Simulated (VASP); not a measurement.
# ZnF2 (P4_2/mnm) in VASP: further runs

The runs below take ZnF2 through single point, relaxation of shape and atoms at fixed volume, with r2SCAN.

All numbers are computed with VASP 6.6.1; they aren't measurements. Logs are shortened: lines on timing, memory, paths and dates and some standing lists are left out, and cuts for length are marked.

## (1) The cell of the first run

It takes space group P4_2/mnm (No. 136, tetragonal). Conventional cell: a = 4.645 Å, b = 4.645 Å, c = 3.110 Å, α = 90.00°, β = 90.00°, γ = 90.00°. Within 2.6 Å of Zn (site symmetry mmm) lie 6 F at 1.99 to 2.02 Å. F (site symmetry m2m) has 3 Zn at 1.99 to 2.02 Å and 1 F at 2.59 Å within 2.6 Å.

## (2) Single point, r2SCAN (11.18 Å³/atom)

The input, POSCAR:

```
ZnF2
1.0
    4.6449409056      0.0000000000      0.0000000000
    0.0000000000      4.6449409056      0.0000000000
    0.0000000000      0.0000000000      3.1096456892
Zn F
2 4
Direct
    0.0000000000      0.0000000000      0.0000000000
    0.5000000000      0.5000000000      0.5000000000
    0.3026010612      0.3026010612      0.0000000000
    0.1973989388      0.8026010612      0.5000000000
    0.6973989388      0.6973989388      0.0000000000
    0.8026010612      0.1973989388      0.5000000000
```

The input, INCAR.step1:

```
PREC = Accurate
ENCUT = 660
ISMEAR = 0
SIGMA = 0.02
LREAL = F
LASPH = T
NELM = 120
NBANDS = 35
GGA = PE
ALGO = Normal
EDIFF = 1E-5
LWAVE = T
LCHARG = F
GGA_COMPAT = F
```

The input, INCAR.step2:

```
PREC = Accurate
ENCUT = 660
EDIFF = 1E-6
ISMEAR = 0
SIGMA = 0.02
LREAL = F
LASPH = T
NELM = 120
ALGO = Normal
ISIF = 2
LWAVE = F
LCHARG = F
METAGGA = R2SCAN
LMIXTAU = T
NBANDS = 35
ISTART = 1
GGA_COMPAT = F
```

The input, KPOINTS:

```
Automatic mesh
0
Gamma
  6 6 8
```

Potentials or basis: VASP PAW PBE potentials, release 64 (Zn, F).

Command:

```
> cat potpaw_PBE.64/Zn/POTCAR potpaw_PBE.64/F/POTCAR > POTCAR
> cp INCAR.step1 INCAR
> mpirun -np 1 vasp_std > vasp.out
> cp INCAR.step2 INCAR
> mpirun -np 1 vasp_std > vasp.out
```

OUTCAR:

```text
PREC = Accurate
   ENCUT = 660
   EDIFF = 1E-6
   ISMEAR = 0
   LREAL = F
   LASPH = T
   NELM = 120
   ISIF = 2
   METAGGA = R2SCAN
   ISTART = 1

 ion  position               nearest neighbor table
   1  0.000  0.000  0.000-   3 1.99   5 1.99   4 2.02   6 2.02   4 2.02   6 2.02
   2  0.500  0.500  0.500-   4 1.99   6 1.99   5 2.02   3 2.02   3 2.02   5 2.02
   3  0.303  0.303  0.000-   1 1.99   2 2.02   2 2.02
   4  0.197  0.803  0.500-   2 1.99   1 2.02   1 2.02
   5  0.697  0.697  0.000-   1 1.99   2 2.02   2 2.02
   6  0.803  0.197  0.500-   2 1.99   1 2.02   1 2.02

  LATTYP: Found a simple tetragonal cell.
 ALAT       =     4.6449409056
 C/A-ratio  =     0.6694693759

  Lattice vectors:

 A1 = (   4.6449409056,   0.0000000000,   0.0000000000)
 A2 = (   0.0000000000,   4.6449409056,   0.0000000000)
 A3 = (   0.0000000000,   0.0000000000,   3.1096456892)

Analysis of symmetry for initial positions (statically):
=====================================================================
 Subroutine PRICEL returns:
 Original cell was already a primitive cell.

 Routine SETGRP: Setting up the symmetry group for a
 simple tetragonal supercell.

 Subroutine GETGRP returns: Found 16 space group operations
 (whereof  8 operations were pure point group operations)
 out of a pool of 16 trial point group operations.

The static configuration has the point symmetry D_2h.
 The point group associated with its full space group is D_4h.

Analysis of symmetry for dynamics (positions and initial velocities):
=====================================================================
 Subroutine PRICEL returns:
 Original cell was already a primitive cell.

 Routine SETGRP: Setting up the symmetry group for a
 simple tetragonal supercell.

 Subroutine GETGRP returns: Found 16 space group operations
 (whereof  8 operations were pure point group operations)
 out of a pool of 16 trial point group operations.

The dynamic configuration has the point symmetry D_2h.
 The point group associated with its full space group is D_4h.

 Subroutine INISYM returns: Found 16 space group operations
 (whereof  8 operations are pure point group operations),
 and found     1 'primitive' translations

----------------------------------------------------------------------------------------

                                     Primitive cell

  volume of cell :      67.0921

[... 99 lines left out ...]
   NSW    =      0    number of steps for IOM
   IBRION =     -1    ionic relax: 0-MD 1-quasi-New 2-CG
   NFREE  =      0    steps in history (QN), initial steepest desc. (CG)
   ISIF   =      2    stress and relaxation
   ISYM   =      2    0-nonsym 1-usesym 2-fastsym
   POTIM  = 0.5000    time-step for ionic-motion
   TEBEG  =    0.0;   TEEND  =   0.0 temperature during run
   PSTRESS=    0.0 pullay stress
   NELECT =      52.0000    total number of electrons
   NUPDOWN=      -1.0000    fix difference up-down
   EMIN   =  10.00;   EMAX   =-10.00  energy-range for DOS
   EFERMI =   0.00;   METHOD = LEGACY
   ISMEAR =     0;   SIGMA  =   0.02  broadening in eV -4-tet -1-fermi 0-gaus
   EFERMI_NEDOS =   21; number of points for ismear=-14 and -15
   IALGO  =     38    algorithm
   IMIX   =      4    mixing-type and parameters
     AMIX     =   0.40;   BMIX     =  1.00
     AMIX_MAG =   1.60;   BMIX_MAG =  1.00
  volume/ion in A,a.u.               =      11.18        75.46
  Fermi-wavevector in a.u.,A,eV,Ry     =   1.503784  2.841740 30.767764  2.261367
  Thomas-Fermi vector in A             =   2.614849
   LORBIT       =      0    0 simple, 1 ext, 2 COOP (PROOUT), +10 PAW based schemes
   METAGGA = R2SCAN    functional components
   LHFCALC =     F    Hartree Fock is set to
   AEXX    =    0.0000 exact exchange contribution
   IVDW    =     0    specifies the selected vdW correction
   LEPSILON=     F    determine dielectric tensor
   LRPA    =     F    only Hartree local field effects (RPA)
 non-spin polarized calculation
 Gauss-broadening in eV      SIGMA  =   0.02
  energy-cutoff  :      660.00
  volume of cell :       67.09
 maximum number of plane-waves:      2617
 NGX is ok and might be reduce to    40

 number of electron      52.0000016 magnetization

 Free energy of the ion-electron system (eV)
  ---------------------------------------------------
  ext. energy  EPLUGINS =         0.00000000
  ---------------------------------------------------
  free energy    TOTEN  =       -45.65187195 eV

  energy without entropy =      -45.65187195  energy(sigma->0) =      -45.65187195

 E-fermi :  -1.1114     XC(G=0): -11.1495

 val. band max:       -1.2429138012   @ k =   0.0000   0.0000   0.0000
 cond. band min:       2.9986243470   @ k =   0.0000   0.0000   0.0000
 fundamental gap:      4.2415381482
 Fermi energy:        -1.1113915587

 k-point     1 :       0.0000    0.0000    0.0000
  band No.  band energies     occupation
      1     -24.6962      2.00000
      2     -23.8947      2.00000
      3     -23.8947      2.00000
      4     -23.8509      2.00000
      5      -7.8804      2.00000
      6      -6.9792      2.00000
[... 901 lines left out ...]
     34      13.8734      0.00000
     35      16.0720      0.00000

 [... further k-points ...]

------------------------ aborting loop because EDIFF is reached ----------------------------------------

  FORCE on cell =-STRESS in cart. coord.  units (eV):
  Direction    XX          YY          ZZ          XY          YZ          ZX
  --------------------------------------------------------------------------------------
  -------------------------------------------------------------------------------------
  Total        1.7443753      1.7443753      1.9061568      0.0000000      0.0000000      0.0000000
  in kB       41.6561574     41.6561574     45.5195453      0.0000000      0.0000000      0.0000000
  external PRESSURE =      42.9439533 kB  Pullay stress =       0.0000000 kB

 VOLUME and BASIS-vectors are now :
 -----------------------------------------------------------------------------
  energy-cutoff  :      660.00
  volume of cell :       67.09
      direct lattice vectors                 reciprocal lattice vectors
     4.644940906  0.000000000  0.000000000     0.215287992  0.000000000  0.000000000
     0.000000000  4.644940906  0.000000000     0.000000000  0.215287992  0.000000000
     0.000000000  0.000000000  3.109645689     0.000000000  0.000000000  0.321580045

 POSITION                                       TOTAL-FORCE (eV/Angst)
 -----------------------------------------------------------------------------------
      0.00000      0.00000      0.00000         0.000000      0.000000     -0.000000
      2.32247      2.32247      1.55482         0.000000      0.000000     -0.000000
      1.40556      1.40556      0.00000        -0.006866     -0.006866     -0.000000
      0.91691      3.72803      1.55482         0.006866     -0.006866     -0.000000
      3.23938      3.23938      0.00000         0.006866      0.006866      0.000000
      3.72803      0.91691      1.55482        -0.006866      0.006866     -0.000000
 -----------------------------------------------------------------------------------
    total drift:                               -0.000000      0.000000      0.000000

  FREE ENERGIE OF THE ION-ELECTRON SYSTEM (eV)
  ---------------------------------------------------
  free  energy   TOTEN  =       -45.6518719541 eV

  energy  without entropy=      -45.6518719541  energy(sigma->0) =      -45.65187195
```

OSZICAR.step1:

```text
N       E                     dE             d eps       ncg     rms          rms(c)
DAV:   1     0.679565194128E+03    0.67957E+03   -0.30912E+04  3548   0.241E+03
DAV:   2     0.600468403030E+02   -0.61952E+03   -0.58184E+03  3652   0.567E+02
DAV:   3    -0.233315267247E+02   -0.83378E+02   -0.82396E+02  3856   0.203E+02
DAV:   4    -0.257248939231E+02   -0.23934E+01   -0.23860E+01  4108   0.358E+01
DAV:   5    -0.257411432870E+02   -0.16249E-01   -0.16245E-01  4044   0.308E+00    0.149E+01
DAV:   6    -0.229709184636E+02    0.27702E+01   -0.57701E+00  5054   0.407E+01    0.909E+00
DAV:   7    -0.230696673566E+02   -0.98749E-01   -0.19702E+00  3698   0.950E+00    0.546E+00
DAV:   8    -0.230830925445E+02   -0.13425E-01   -0.40456E-01  5296   0.133E+01    0.152E+00
DAV:   9    -0.230399991472E+02    0.43093E-01   -0.14084E-01  5445   0.130E+01    0.298E-01
DAV:  10    -0.230432577012E+02   -0.32586E-02   -0.30307E-02  3708   0.125E+00    0.196E-01
DAV:  11    -0.230429118105E+02    0.34589E-03   -0.76938E-04  5200   0.529E-01    0.773E-02
DAV:  12    -0.230429415499E+02   -0.29739E-04   -0.36994E-04  4823   0.486E-01    0.164E-02
DAV:  13    -0.230429581118E+02   -0.16562E-04   -0.17857E-04  4311   0.989E-02    0.132E-02
DAV:  14    -0.230429570051E+02    0.11067E-05   -0.67108E-06  1906   0.455E-02
   1 F= -.23042957E+02 E0= -.23042957E+02  d E =-.392005E-24
```

It took 11 min on 1 thread of Oxide Virtual Turin-like, shared host; peak memory 0.26 GiB.

Results:

- Free energy: -45.6519 eV
- Pressure: 4.3 GPa
- Largest force: 0.010 eV/Å
- Band gap on the k mesh: 4.24 eV

Forces in eV/Å, atoms in the order of the input:
```
Zn   0.000  0.000  0.000
Zn   0.000  0.000  0.000
F   -0.007 -0.007  0.000
F    0.007 -0.007  0.000
F    0.007  0.007  0.000
F   -0.007  0.007  0.000
```

Caveat: the cell stands under pressure; the PAW data sets were made with another functional, which shifts forces and pressure a little. A k mesh can miss the band edges.

## (3) Relaxation of shape and atoms at fixed volume, r2SCAN (10.49 Å³/atom)

This run uses another cell than the first one, of 10.49 Å³/atom.

The input, POSCAR:

```
ZnF2
1.0
    4.5373438110      0.0000000000      0.0000000000
    0.0000000000      4.5373438110      0.0000000000
    0.0000000000      0.0000000000      3.0572966174
Zn F
2 4
Direct
    0.0000000000      0.0000000000      0.0000000000
    0.5000000000      0.5000000000      0.5000000000
    0.3021420066      0.3021420066      0.0000000000
    0.1978579934      0.8021420066      0.5000000000
    0.6978579934      0.6978579934      0.0000000000
    0.8021420066      0.1978579934      0.5000000000
```

The input, INCAR.step1:

```
ALGO = Normal ; EDIFF = 1E-5
EDIFFG = -0.005 ; ENCUT = 660
GGA = PE ; GGA_COMPAT = False
IBRION = 2 ; ISIF = 3
ISMEAR = 0 ; LASPH = True
LCHARG = False ; LREAL = False
LWAVE = True ; NELM = 120
NELMIN = 4 ; NSW = 100
PREC = Accurate ; SIGMA = 0.02
```

The input, INCAR.step2:

```
ALGO = Normal ; EDIFF = 1E-7
EDIFFG = -0.01 ; ENCUT = 660
GGA_COMPAT = False ; IBRION = 2
ISIF = 4 ; ISMEAR = 0
ISTART = 1 ; LASPH = True
LCHARG = False ; LMIXTAU = True
LREAL = False ; LWAVE = False
METAGGA = R2SCAN ; NELM = 120
NELMIN = 4 ; NSW = 50
PREC = Accurate ; SIGMA = 0.02
```

The input, KPOINTS:

```
k-points
0
Gamma
  6 6 8
```

Potentials or basis: VASP PAW PBE potentials, release 64 (Zn, F).

Command:

```
> cat potpaw_PBE.64/Zn/POTCAR potpaw_PBE.64/F/POTCAR > POTCAR
> cp INCAR.step1 INCAR
> mpirun -np 1 vasp_std > vasp.out
> cp INCAR.step2 INCAR
> mpirun -np 1 vasp_std > vasp.out
```

Run time: 64 min. Hardware: 1 thread of Oxide Virtual Turin-like, shared host; peak memory 0.26 GiB.

It converged, with:

```
Free energy               : -45.4032 eV
Energy gained by relaxing : 0.3 meV/atom
Ionic steps               : 5
Pressure after relaxing   : 14.6 GPa
Band gap on the k mesh    : 4.31 eV
```

The path:
```
step  energy change (eV)  largest force (eV/Å)  pressure (GPa)  volume (Å³)
   1              0.0000                0.0383           14.78        62.94
   2             -0.0013                0.0077           14.69        62.94
   3             -0.0015                0.0409           14.62        62.94
   4             -0.0019                0.0244           14.61        62.94
   5             -0.0020                0.0002           14.59        62.94
```

Final structure:
```
CELL_PARAMETERS angstrom
4.51859 0.00000 0.00000
0.00000 4.51859 0.00000
0.00000 0.00000 3.08273
ATOMIC_POSITIONS crystal
Zn 0.00000 0.00000 0.00000
Zn 0.50000 0.50000 0.50000
F 0.30236 0.30236 0.00000
F 0.19764 0.80236 0.50000
F 0.69764 0.69764 0.00000
F 0.80236 0.19764 0.50000
```

Levels at points of the mesh, in eV from the valence-band top:
| k point | band 23 | band 24 | band 25 | band 26 | band 27 | band 28 | band 29 | band 30 |
| --- | --- | --- | --- | --- | --- | --- | --- | --- |
| (0.00, 0.00, 0.00) | -1.92 | -0.59 | -0.59 | 0.00 | 4.31 | 10.33 | 10.33 | 10.73 |
| (0.50, 0.00, 0.00) | -0.79 | -0.79 | -0.72 | -0.72 | 7.11 | 7.11 | 11.34 | 11.34 |
| (0.50, 0.50, 0.00) | -1.58 | -1.58 | -0.60 | -0.60 | 8.29 | 8.29 | 9.91 | 9.91 |
| (0.00, 0.00, 0.50) | -1.56 | -1.56 | -1.38 | -1.38 | 9.43 | 9.43 | 13.27 | 13.27 |
| (0.50, 0.00, 0.50) | -1.79 | -1.79 | -0.16 | -0.16 | 10.19 | 10.19 | 11.30 | 11.30 |
| (0.50, 0.50, 0.50) | -1.56 | -1.56 | -0.89 | -0.89 | 9.47 | 9.47 | 12.19 | 12.19 |

Caveat: the PAW data sets were made with another functional, which shifts forces and pressure a little. A k mesh can miss the band edges.
